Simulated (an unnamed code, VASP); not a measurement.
One calculation of Br, two programs

```xyz
1
Lattice="-1.8831 1.8831 1.8831 1.8831 -1.8831 1.8831 1.8831 1.8831 -1.8831" Properties=species:S:1:pos:R:3 pbc="T T T"
Br    0.0000    0.0000    0.0000
```

Alike in both runs: functional PBE; k mesh 20 × 20 × 20; occupations fermi-dirac, width 0.05 eV; no spin polarisation.

The unnamed code relaxed the structure, and its values are those at the end. VASP's run is a single point on that final structure, the one shown.

|  | VASP | unnamed code |
| --- | --- | --- |
| version | VASP 6.6.1 | unnamed code |
| potentials or method | VASP PAW PBE potentials, release 64 (Br) | PAW with the unnamed code's earlier generated frozen-core files (soft_1), scalar-relativistic |
| plane-wave cutoff (eV) | 520 | 420 |
| valence electrons in the cell | 7 | 7 |

|  | VASP | unnamed code | unnamed code less VASP |
| --- | --- | --- | --- |
| pressure (GPa) | 0.0 | 0.0 | -0.01 |

The functional is the same, so the differences come from potentials, cutoffs and numerics.

Cost of the runs:

- unnamed code: 27 s of wall time on 1 thread of an Arm Neoverse V1, started by `dft run input.yaml --threads 1 --pin off --max-ram 2048MiB --backend cpu --events-out ev --progress --plain --runs-dir out`.

Each time is that of a single run on a host shared with other jobs, which can slow it. The unnamed code's time covers its whole relaxation, of 12 steps. The unnamed code was a development build.
